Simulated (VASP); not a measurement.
A run of VASP 6.6.1:

The input INCAR:

```
SYSTEM = ZrO2
PREC = Accurate
ENCUT = 520
EDIFF = 1E-6
ISMEAR = 0
SIGMA = 0.01
LREAL = .FALSE.
LASPH = .TRUE.
NELM = 120
ALGO = Normal
ISIF = 2
LWAVE = .FALSE.
LCHARG = .TRUE.
LDIPOL = .TRUE.
IDIPOL = 3
DIPOL = 0.5 0.5 0.303
GGA = PE
LELF = .TRUE.
LVHAR = .TRUE.
LVACPOTAV = .TRUE.
NBANDS = 19
GGA_COMPAT = .FALSE.
NELMDL = -8
```

Contents of KPOINTS:

```
regular mesh
0
G
  6 6 1
  0 0 0
```

POSCAR

```
ZrO2
1.0
    3.1308994373      0.0000000000      0.0000000000
   -1.5654497186      2.7114384494      0.0000000000
    0.0000000000      0.0000000000     29.6912573608
Zr O
1 2
Direct
    0.3333333333      0.6666666667      0.3031195308
    0.6666666667      0.3333333333      0.3420492487
    0.6666666667      0.3333333333      0.2641898129
```

Potentials or basis: VASP PAW PBE potentials, release 64 (Zr_sv, O).

Command:

```console
$ cat potpaw_PBE.64/Zr_sv/POTCAR potpaw_PBE.64/O/POTCAR > POTCAR
$ mpirun -np 1 vasp_std > vasp.out
```

Hardware: 1 thread of Intel Xeon 8481C (shared host).

How long does it take, and how much memory?

Run time: 59 s on 1 thread of Intel Xeon 8481C, with other jobs on the host, peak memory 0.35 GiB. Counts: scf iterations 25, k points 7.
